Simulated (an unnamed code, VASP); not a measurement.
LiH: VASP beside the unnamed code

File INCAR:

```
  PREC = Accurate
  ENCUT = 520
  EDIFF = 1E-6
  ISMEAR = 0
  SIGMA = 0.1
  LREAL = False
  LASPH = True
  NELM = 60
  ALGO = Normal
  ISIF = 2
  LWAVE = False
  LCHARG = True
  GGA = PE
  LELF = True
  LVHAR = True
  NBANDS = 18
```

KPOINTS

```
regular mesh
0
Gamma
  6 6 6
```

The input POSCAR:

```
LiH
1.0
   -1.4032997754      2.4305865092      0.0000000000
   -2.8065995508      0.0000000000      0.0000000000
   -1.4032997754      0.8101955031      9.5201142129
Li H
4 4
Direct
    0.0000000000      0.0000000000      0.0000000000
    0.5000000000      0.5000000000      0.5000000000
    0.0857515455      0.0857515455      0.7427453634
    0.9142484545      0.9142484545      0.2572546366
    0.2071578460      0.2071578460      0.3785264620
    0.7928421540      0.7928421540      0.6214735380
    0.3761719217      0.3761719217      0.8714842349
    0.6238280783      0.6238280783      0.1285157651
```

Input for the unnamed code:

```yaml
crystal:
  lattice:
    - [-1.4032997754, 2.4305865092, 0.0]
    - [-2.8065995508, 0.0, 0.0]
    - [-1.4032997754, 0.8101955031, 9.5201142129]
  atoms:
    - { symbol: Li, position: [0.0, 0.0, 0.0] }
    - { symbol: Li, position: [0.5, 0.5, 0.5] }
    - { symbol: Li, position: [0.0857515455, 0.0857515455, 0.7427453634] }
    - { symbol: Li, position: [0.9142484545, 0.9142484545, 0.2572546366] }
    - { symbol: H, position: [0.207157846, 0.207157846, 0.378526462] }
    - { symbol: H, position: [0.792842154, 0.792842154, 0.621473538] }
    - { symbol: H, position: [0.3761719217, 0.3761719217, 0.8714842349] }
    - { symbol: H, position: [0.6238280783, 0.6238280783, 0.1285157651] }
basis:
  ecutwfc: 420
kpoints:
  mp_grid: { grid: [6, 6, 6] }
hamiltonian:
  xc: pbe
scf:
  occupations: { method: gaussian, width: 0.1 }
  lower_state_search: "off"
output:
  forces: true
  stress: true
  eigenvalues: true
```

Alike in both runs: task single point; functional PBE; k mesh 6 × 6 × 6; occupations gaussian, width 0.1 eV; no spin polarisation.

|  | VASP | unnamed code |
| --- | --- | --- |
| version | VASP 6.6.1 | unnamed code |
| potentials or method | VASP PAW PBE potentials, release 64 (Li_sv, H) | scalar-relativistic, plane waves, PAW |
| plane-wave cutoff (eV) | 520 | 420 |
| valence electrons in the cell | 16 | 16 |

```tsv
	VASP	unnamed code	unnamed code less VASP
gap on the k mesh at the Fermi level (eV)	3.62	3.62	+0.003
least direct gap on the mesh (eV)	3.70	3.71	+0.006
```

The k mesh is coarse, so the values compare programs but aren't converged. Noted on VASP's run: the cutoff is under 1.25 times that of the potentials, so the pressure is a little rough.

Cost of the runs:

|  | VASP | unnamed code |
| --- | --- | --- |
| wall time | not given | 1.8 s |
| run on | 1 core | 1 thread |
| processor | Intel Xeon Platinum 8259CL (Skylake/Cascade Lake) | Arm Neoverse V1 |
| launch command | `mpirun -np 1 vasp_std > vasp.out` | `dft run input.yaml --threads 1 --pin off --max-ram 2560MiB --backend cpu --events-out ev --progress --plain --runs-dir out` |

Each run was timed once on a shared host, so it is rough. A run may also have computed things that aren't shown. The unnamed code was a development build. These times show the scale of the cost.
